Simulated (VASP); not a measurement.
A run of VASP 6.6.1 is set up as follows.

Contents of POSCAR:

```
NaTlS2
1.0
    4.1044901836      0.0000000000      0.0000000000
    0.0000000000      4.1044901836      0.0000000000
    0.0000000000      0.0000000000      6.6389352453
Na S Tl
1 2 1
Direct
    0.0000000000      0.0000000000      0.0000000000
    0.0000000000      0.5000000000      0.2708669239
    0.5000000000      0.0000000000      0.7291330761
    0.5000000000      0.5000000000      0.5000000000
```

File INCAR.step1:

```
  PREC = Accurate
  ENCUT = 520
  EDIFF = 1E-5
  ISMEAR = 0
  SIGMA = 0.01
  LREAL = False
  LASPH = True
  NELM = 100
  ALGO = Normal
  ISIF = 2
  LWAVE = True
  LCHARG = False
  NBANDS = 24
  GGA = PE
```

File INCAR.step2:

```
  PREC = Accurate
  ENCUT = 520
  EDIFF = 1E-6
  ISMEAR = 0
  SIGMA = 0.01
  LREAL = False
  LASPH = True
  NELM = 100
  ALGO = Normal
  ISIF = 2
  LWAVE = False
  LCHARG = False
  GGA = PE
  LHFCALC = True
  HFSCREEN = 0.2079
  PRECFOCK = Normal
  NBANDS = 24
  ISTART = 1
```

KPOINTS

```
regular mesh
0
Gamma
  4 4 2
```

Potentials or basis: VASP PAW PBE potentials, release 64 (Na_pv, S, Tl_d).

Run with:

```sh
$ cat potpaw_PBE.64/Na_pv/POTCAR potpaw_PBE.64/S/POTCAR potpaw_PBE.64/Tl_d/POTCAR > POTCAR
$ cp INCAR.step1 INCAR
$ mpirun -np 1 vasp_std > vasp.out
$ cp INCAR.step2 INCAR
$ mpirun -np 1 vasp_std > vasp.out
```

Task: Predict the pressure.

Result: -0.3 GPa.

Task: Predict the largest force.

Result: 0.181 eV/Å.

Task: Estimate the band gap on the k mesh.

Result: 1.70 eV.

Stress tensor (GPa, compression positive):
```
-0.27  0.00  0.00
 0.00 -0.27  0.00
 0.00  0.00 -0.46
```

Caveat: the k points lie up to 0.47 Å⁻¹ apart; the PAW data sets were made with another functional, which shifts forces and pressure a little; spin-orbit coupling is left out, which moves the levels of the heavy elements.

Timing: the HSE06 single point behind this (4 atoms in its input) took 27 min (wall time) on one MPI rank of Intel Xeon 8481C. The host was shared with other jobs, which can slow a run.
